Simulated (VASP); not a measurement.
Set up this calculation in VASP 6.6.1, as the native input.

| Item | Value |
| --- | --- |
| Task | single point |
| Functional | PBE |
| Potentials or basis | VASP PAW PBE potentials, release 64 (Zn, Ge_d, N) |
| Cutoff | 600 eV |
| k mesh | 4 × 4 × 4 |
| Occupations | gaussian, width 0.2 eV |
| Spin | no spin polarisation |
| Dipole correction | no |
| Further INCAR settings | ALGO = Normal; EDIFF = 1e-06; NBANDS = 39 |

The structure of ZnGe2N4 lies in POSCAR:

```
ZnGe2N4
1.0
   -2.9129384691      2.9129384691      2.7566742749
    2.9129384691     -2.9129384691      2.7566742749
    2.9129384691      2.9129384691     -2.7566742749
Zn Ge N
1 2 4
Direct
    0.0000000000      0.0000000000      0.0000000000
    0.7500000000      0.2500000000      0.5000000000
    0.2500000000      0.7500000000      0.5000000000
    0.2285250778      0.5000000000      0.7285250778
    0.5000000000      0.2285250778      0.7285250778
    0.5000000000      0.7714749222      0.2714749222
    0.7714749222      0.5000000000      0.2714749222
```

The cell was generated, and may not be a known phase.

These files were run (other wordings do the same):

INCAR

```
  PREC = Accurate
  ENCUT = 600
  EDIFF = 1E-6
  ISMEAR = 0
  SIGMA = 0.2
  LREAL = False
  LASPH = True
  NELM = 120
  ALGO = Normal
  ISIF = 2
  LWAVE = False
  LCHARG = False
  GGA = PE
  NBANDS = 39
  GGA_COMPAT = False
```

KPOINTS

```
Automatic mesh
0
Gamma
  4 4 4
```

Potentials or basis: VASP PAW PBE potentials, release 64 (Zn, Ge_d, N).

Run with:

```sh
$ cat potpaw_PBE.64/Zn/POTCAR potpaw_PBE.64/Ge_d/POTCAR potpaw_PBE.64/N/POTCAR > POTCAR
$ mpirun -np 1 vasp_std > vasp.out
```

Results of the run:

| Quantity | Value |
| --- | --- |
| Pressure | -0.2 GPa |
| Largest force | 0.080 eV/Å |
| Band gap on the k mesh | zero (bands 30 and 31 overlap by 1.43 eV) |

Caveat: the k points lie up to 0.39 Å⁻¹ apart, too coarse for converged energies and pressures of a metal.

It took 44 s on 1 thread of Intel Xeon 8481C, with other jobs on the host, peak memory 0.26 GiB.
